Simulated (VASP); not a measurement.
The system is Rh.

```
Rh
1.0
     2.73098    0.00000    0.00000
    -1.36549    2.36510    0.00000
     0.00000    0.00000    4.42849
Rh
2
Direct
  0.66667 0.33333 0.75000
  0.33333 0.66667 0.25000
```

This isn't the form of Rh at room conditions, which is fcc.

```yaml
Program: VASP 6.6.1
Task: relaxation of cell and atoms
Functional: LDA
Potentials_or_basis: VASP PAW LDA potentials, release 64 (Rh_pv)
Cutoff: 600 eV
k_mesh: 12 × 12 × 4
Occupations: gaussian, width 0.1 eV
Spin: no spin polarisation
```

At the start: pressure -19.4 GPa; volume 14.30 Å³/atom.

Q: How do energy, volume and symmetry change on relaxing?

A: Over 5 steps the energy falls by 66.3 meV/atom and the volume is 13.28 Å³/atom (-7.1 %); space group P6_3/mmc (No. 194, to 0.1 Å) before and after.

The path:
| step | energy change (eV) | largest force (eV/Å) | pressure (GPa) | volume (Å³) |
| --- | --- | --- | --- | --- |
| 1 | 0.0000 | 0.0000 | -19.36 | 28.60 |
| 2 | 0.9828 | 0.0000 | 94.84 | 22.03 |
| 3 | -0.1320 | 0.0000 | -1.60 | 26.70 |
| 4 | -0.1326 | 0.0000 | -0.44 | 26.60 |
| 5 | -0.1327 | 0.0000 | 0.04 | 26.56 |

Final structure:
```yaml
crystal:
  lattice:
    - [2.66580, 0.00000, 0.00000]
    - [-1.33290, 2.30865, 0.00000]
    - [0.00000, 0.00000, 4.31632]
  atoms:
    - { symbol: Rh, position: [0.66667, 0.33333, 0.75000] }
    - { symbol: Rh, position: [0.33333, 0.66667, 0.25000] }
```

Run time: the LDA cell relaxation behind this (2 atoms in its input) took 30 s on one MPI rank of Intel Xeon 6975P-C (Granite Rapids). Launch command: `mpirun -np 1 vasp_std > vasp.out`. The host was shared with other jobs.
